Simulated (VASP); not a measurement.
P2CO3, 6 atoms in the cell. It takes space group Cmmm (No. 65, orthorhombic). The conventional cell has a = 4.393 Å, b = 8.667 Å, c = 4.840 Å, α = 90.00°, β = 90.00°, γ = 90.00°. P (site symmetry mm2) has 1 C at 1.21 Å and 1 O at 1.21 Å within 1.6 Å. C (site symmetry mmm) has 2 P at 1.21 Å within 1.6 Å. O (site symmetry m2m) has 3 O at 2.19 to 2.20 Å and 2 P at 2.51 Å within 2.9 Å. Within 1.6 Å of O (site symmetry mmm) lie 2 P at 1.21 Å. The cell was generated, and may not be a known phase.

| Property | Result |
| --- | --- |
| Program | VASP 6.6.1 |
| Task | single point |
| Functional | PBE |
| Dispersion | D3(BJ) |
| Potentials or basis | VASP PAW PBE potentials, release 64 (P, C, O) |
| Cutoff | 600 eV |
| k mesh | 4 × 4 × 4 |
| Occupations | gaussian, width 0.1 eV |
| Spin | no spin polarisation |
| Dipole correction | no |
| Further INCAR settings | ALGO = Normal; EDIFF = 1e-06; NBANDS = 25 |

Potentials or basis: VASP PAW PBE potentials, release 64 (P, C, O).

Command:

```console
$ cat potpaw_PBE.64/P/POTCAR potpaw_PBE.64/C/POTCAR potpaw_PBE.64/O/POTCAR > POTCAR
$ mpirun -np 1 vasp_std > vasp.out
```

Hardware: 1 thread of Intel Xeon 8481C, on a shared host.

Problem. Estimate the wall time of this run.

Solution. Wall time 54 s on 1 thread of Intel Xeon 8481C, with other jobs on the host, peak memory 0.26 GiB. Counts: scf iterations 15, k points 21.
